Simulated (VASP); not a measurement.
# SiS2 (Ibam) in VASP: single point with PBE

Aim: the single point of SiS2 with PBE.

All numbers are computed with VASP 6.6.1; they aren't measurements. Logs are shortened: lines on timing, memory, paths and dates and some standing lists are left out, and cuts for length are marked.

**1. The cell of the first run**

Symmetry: Ibam, No. 72, orthorhombic system. Conventional cell: a = 6.369 Å, b = 11.088 Å, c = 5.593 Å, α = 90.00°, β = 90.00°, γ = 90.00°. Si (site symmetry 222) has 4 S at 2.15 Å and 2 Si at 2.80 Å within 2.8 Å. S (site symmetry m) has 2 Si at 2.15 Å within 2.8 Å.

**2. Single point, PBE**

The input, INCAR:

```
PREC = Accurate
ENCUT = 500
EDIFF = 1E-6
ISMEAR = 0
SIGMA = 0.01
LREAL = F
LASPH = T
NELM = 120
ALGO = Normal
ISIF = 2
LWAVE = F
LCHARG = T
GGA = PE
LELF = T
LVHAR = T
NBANDS = 25
GGA_COMPAT = F
```

The input, KPOINTS:

```
regular mesh
0
Gamma
  6 6 6
```

The input, POSCAR:

```
SiS2
1.0
   -3.1847042329      5.5437967501      2.7963366603
    3.1847042329     -5.5437967501      2.7963366603
    3.1847042329      5.5437967501     -2.7963366603
Si S
2 4
Direct
    0.7500000000      0.7500000000      0.0000000000
    0.2500000000      0.2500000000      0.0000000000
    0.8960278368      0.8185613192      0.7145891560
    0.1039721632      0.1814386808      0.2854108440
    0.6039721632      0.3185613192      0.9225334824
    0.3960278368      0.6814386808      0.0774665176
```

Potentials or basis: VASP PAW PBE potentials, release 64 (Si, S).

Run with:

```
> cat potpaw_PBE.64/Si/POTCAR potpaw_PBE.64/S/POTCAR > POTCAR
> mpirun -np 1 vasp_std > vasp.out
```

OUTCAR:

```text
PREC = Accurate
   ENCUT = 500
   EDIFF = 1E-6
   ISMEAR = 0
   LREAL = F
   LASPH = T
   NELM = 120
   ISIF = 2
   GGA = PE

 ion  position               nearest neighbor table
   1  0.750  0.750  0.000-   3 2.15   4 2.15   5 2.15   6 2.15   2 2.80   2 2.80
   2  0.250  0.250  0.000-   3 2.15   4 2.15   5 2.15   6 2.15   1 2.80   1 2.80
   3  0.896  0.819  0.715-   1 2.15   2 2.15
   4  0.104  0.181  0.285-   1 2.15   2 2.15
   5  0.604  0.319  0.923-   1 2.15   2 2.15
   6  0.396  0.681  0.077-   1 2.15   2 2.15

  LATTYP: Found a body centered orthorhombic cell.
 ALAT       =     5.5926733206
 B/A-ratio  =     1.1388844119
 C/A-ratio  =     1.9825212138

  Lattice vectors:

 A1 = (   3.1847042329,   5.5437967501,  -2.7963366603)
 A2 = (  -3.1847042329,   5.5437967501,   2.7963366603)
 A3 = (   3.1847042329,  -5.5437967501,   2.7963366603)

Analysis of symmetry for initial positions (statically):
=====================================================================
 Subroutine PRICEL returns:
 Original cell was already a primitive cell.

 Routine SETGRP: Setting up the symmetry group for a
 body centered orthorhombic supercell.

 Subroutine GETGRP returns: Found  8 space group operations
 (whereof  4 operations were pure point group operations)
 out of a pool of  8 trial point group operations.

The static configuration has the point symmetry C_2h.
 The point group associated with its full space group is D_2h.

Analysis of symmetry for dynamics (positions and initial velocities):
=====================================================================
 Subroutine PRICEL returns:
 Original cell was already a primitive cell.

 Routine SETGRP: Setting up the symmetry group for a
 body centered orthorhombic supercell.

 Subroutine GETGRP returns: Found  8 space group operations
 (whereof  4 operations were pure point group operations)
 out of a pool of  8 trial point group operations.

The dynamic configuration has the point symmetry C_2h.
 The point group associated with its full space group is D_2h.

 Subroutine INISYM returns: Found  8 space group operations
 (whereof  4 operations are pure point group operations),
 and found     1 'primitive' translations

----------------------------------------------------------------------------------------

                                     Primitive cell

[... 99 lines left out ...]
   LREAL  =      F    real-space projection
   EDIFFG = 0.1E-04   stopping-criterion for IOM
   NSW    =      0    number of steps for IOM
   IBRION =     -1    ionic relax: 0-MD 1-quasi-New 2-CG
   NFREE  =      0    steps in history (QN), initial steepest desc. (CG)
   ISIF   =      2    stress and relaxation
   ISYM   =      2    0-nonsym 1-usesym 2-fastsym
   POTIM  = 0.5000    time-step for ionic-motion
   TEBEG  =    0.0;   TEEND  =   0.0 temperature during run
   PSTRESS=    0.0 pullay stress
   NELECT =      32.0000    total number of electrons
   NUPDOWN=      -1.0000    fix difference up-down
   EMIN   =  10.00;   EMAX   =-10.00  energy-range for DOS
   EFERMI =   0.00;   METHOD = LEGACY
   ISMEAR =     0;   SIGMA  =   0.01  broadening in eV -4-tet -1-fermi 0-gaus
   EFERMI_NEDOS =   21; number of points for ismear=-14 and -15
   IALGO  =     38    algorithm
   IMIX   =      4    mixing-type and parameters
     AMIX     =   0.40;   BMIX     =  1.00
     AMIX_MAG =   1.60;   BMIX_MAG =  1.00
  volume/ion in A,a.u.               =      32.91       222.11
  Fermi-wavevector in a.u.,A,eV,Ry     =   0.892516  1.686611 10.838204  0.796586
  Thomas-Fermi vector in A             =   2.014476
   LORBIT       =      0    0 simple, 1 ext, 2 COOP (PROOUT), +10 PAW based schemes
   GGA     = PE    functional components
   LHFCALC =     F    Hartree Fock is set to
   AEXX    =    0.0000 exact exchange contribution
   IVDW    =     0    specifies the selected vdW correction
   LEPSILON=     F    determine dielectric tensor
   LRPA    =     F    only Hartree local field effects (RPA)
 non-spin polarized calculation
 Gauss-broadening in eV      SIGMA  =   0.01
  energy-cutoff  :      500.00
  volume of cell :      197.48
 maximum number of plane-waves:      5042
 NGX is ok and might be reduce to    54

 number of electron      31.9999998 magnetization

 Free energy of the ion-electron system (eV)
  ---------------------------------------------------
  ext. energy  EPLUGINS =         0.00000000
  ---------------------------------------------------
  free energy    TOTEN  =       -31.44784494 eV

  energy without entropy =      -31.44784494  energy(sigma->0) =      -31.44784494

 E-fermi :   0.0007     XC(G=0):  -6.8519

 val. band max:       -0.0520683080   @ k =  -0.3333   0.3333   0.1667
 cond. band min:       3.0543649422   @ k =  -0.3333  -0.3333   0.3333
 fundamental gap:      3.1064332502
 Fermi energy:         0.0006925862

 k-point     1 :       0.0000    0.0000    0.0000
  band No.  band energies     occupation
      1     -14.3293      2.00000
      2     -12.3843      2.00000
      3     -11.8528      2.00000
      4     -11.8356      2.00000
      5      -7.4840      2.00000
      6      -5.6489      2.00000
[... 661 lines left out ...]
     24       6.1774      0.00000
     25       7.5432      0.00000

 [... further k-points ...]

------------------------ aborting loop because EDIFF is reached ----------------------------------------

  FORCE on cell =-STRESS in cart. coord.  units (eV):
  Direction    XX          YY          ZZ          XY          YZ          ZX
  --------------------------------------------------------------------------------------
  -------------------------------------------------------------------------------------
  Total       -0.1995462     -0.1959999     -0.2850957      0.0000000      0.0000000      0.0000000
  in kB       -1.6189301     -1.5901593     -2.3129985      0.0000000      0.0000000      0.0000000
  external PRESSURE =      -1.8406960 kB  Pullay stress =       0.0000000 kB

 VOLUME and BASIS-vectors are now :
 -----------------------------------------------------------------------------
  energy-cutoff  :      500.00
  volume of cell :      197.48
      direct lattice vectors                 reciprocal lattice vectors
    -3.184704233  5.543796750  2.796336660     0.000000000  0.090190897  0.178805366
     3.184704233 -5.543796750  2.796336660     0.157000451  0.000000000  0.178805366
     3.184704233  5.543796750 -2.796336660     0.157000451  0.090190897  0.000000000

 POSITION                                       TOTAL-FORCE (eV/Angst)
 -----------------------------------------------------------------------------------
      0.00000      0.00000      4.19450        -0.000000      0.000000     -0.000000
      0.00000      0.00000      1.39817        -0.000000      0.000000     -0.000000
      2.02905      4.39100      2.79634         0.035408      0.036193     -0.000000
      1.15566      1.15280      0.00000        -0.035408     -0.036193      0.000000
      2.02905      6.69660      0.00000         0.035408     -0.036193     -0.000000
      1.15566     -1.15280      2.79634        -0.035408      0.036193      0.000000
 -----------------------------------------------------------------------------------
    total drift:                               -0.000000      0.000000     -0.000000

  FREE ENERGIE OF THE ION-ELECTRON SYSTEM (eV)
  ---------------------------------------------------
  free  energy   TOTEN  =       -31.4478449394 eV

  energy  without entropy=      -31.4478449394  energy(sigma->0) =      -31.44784494
```

It took 5.1 min on 1 thread of AMD EPYC 7R43 (Zen 3), shared host; peak memory 0.43 GiB.

Results:

- Free energy: -31.4478 eV
- Pressure: -0.2 GPa
- Largest force: 0.051 eV/Å
- Band gap on the k mesh: 3.11 eV (least direct gap 3.46 eV)

Forces on the atoms (eV/Å):
```
Si   0.000  0.000  0.000
Si   0.000  0.000  0.000
S    0.035  0.036  0.000
S   -0.035 -0.036  0.000
S    0.035 -0.036  0.000
S   -0.035  0.036  0.000
```

A k mesh can miss the band edges.
